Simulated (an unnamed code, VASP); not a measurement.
## Two plane-wave programs on CoO

The input INCAR:

```
SYSTEM = CoO
PREC = Accurate
ENCUT = 520
EDIFF = 1E-6
ISMEAR = 0
SIGMA = 0.02
LREAL = .FALSE.
LASPH = .TRUE.
NELM = 150
ALGO = Normal
ISIF = 2
LWAVE = .FALSE.
LCHARG = .FALSE.
ISPIN = 2
MAGMOM = -2.57 2.57 0.14 -0.14
LORBIT = 11
LMAXMIX = 4
NBANDS = 27
```

KPOINTS

```
Automatic mesh
0
G
  12 12 6
  0 0 0
```

POSCAR

```
CoO
1.0
    3.1976457435      0.0000000000      0.0000000000
   -1.5988228718      2.7692424462      0.0000000000
    0.0000000000      0.0000000000      5.2287097100
Co O
2 2
Direct
    0.0000000000      0.0000000000      0.0034741400
    0.3333333333      0.6666666667      0.5033624100
    0.0000000000      0.0000000000      0.3716088500
    0.3333333333      0.6666666667      0.8715556000
```

Input for the unnamed code:

```yaml
crystal:
  lattice:
    - [3.1976457435, 0.0, 0.0]
    - [-1.5988228718, 2.7692424462, 0.0]
    - [0.0, 0.0, 5.22870971]
  atoms:
    - { symbol: Co, position: [0.0, 0.0, 0.00347414], spin: -2.57 }
    - { symbol: Co, position: [0.3333333333, 0.6666666667, 0.50336241], spin: 2.57 }
    - { symbol: O, position: [0.0, 0.0, 0.37160885], spin: 0.14 }
    - { symbol: O, position: [0.3333333333, 0.6666666667, 0.8715556], spin: -0.14 }
basis:
  ecutwfc: 420
kpoints:
  mp_grid: { grid: [12, 12, 6] }
hamiltonian:
  xc: lda
scf:
  occupations: { method: gaussian, width: 0.02 }
output:
  forces: true
  stress: true
  eigenvalues: true
  populations: true
  write_density: true
  write_potential: true
  elf: true
  volumetric_format: npy
magnetization:
  spin_polarized: true
```

Alike in both runs: task single point; functional LDA; k mesh 12 × 12 × 6; occupations gaussian, width 0.02 eV; collinear spin.

|  | VASP | unnamed code |
| --- | --- | --- |
| version | VASP 6.6.1 | unnamed code |
| potentials or method | VASP PAW LDA potentials, release 64 (Co, O) | scalar-relativistic, plane waves, PAW |
| plane-wave cutoff (eV) | 520 | 420 |
| valence electrons in the cell | 30 | 46 |

The unnamed code gave:

* gap on the k mesh at the Fermi level (eV): none
* pressure (GPa): -18.0
* traceless stress, the component that is largest in VASP (GPa): 1.77
* rms of the force components (eV/Å): 0.039
* net moment per atom (μB): 0.00
* size of the moment on the site where the two differ most (μB): 1.99

Question: Estimate VASP's values.

Answer: gap on the k mesh at the Fermi level (eV): none; pressure (GPa): -18.6; traceless stress, the component that is largest in VASP (GPa): 1.78; rms of the force components (eV/Å): 0.024; net moment per atom (μB): 0.00; size of the moment on the site where the two differ most (μB): 2.05.

LDA's correlation is that of Perdew and Zunger in VASP and of Perdew and Wang (1992) in the unnamed code. Site moments also hang on the region over which each program counts them. Atom by atom the forces differ by 0.015 eV/Å (rms over components). A gap of «none» marks a metal or a gap that the smearing closes. VASP's potentials hold 30 valence electrons a cell and the unnamed code's 46, so a difference there can come from the potentials and not from the codes.

Cost of the runs:

|  | unnamed code | VASP |
| --- | --- | --- |
| wall time | 97 s | not given |
| run on | 1 thread | 1 core |
| processor | Intel Xeon at 2.5 GHz (Skylake/Cascade Lake) | AMD EPYC 9R45 (Zen 5) |
| launch command | `dft run input.yaml --threads 1 --pin off --max-ram 2560MiB --backend cpu --events-out ev --progress --plain --runs-dir out` | `mpirun -np 1 vasp_std > vasp.out` |

Each run was timed once on a host shared with other jobs, which can slow it. A run may also have computed things that aren't shown. The unnamed code was a development build. These times show the scale of the cost.
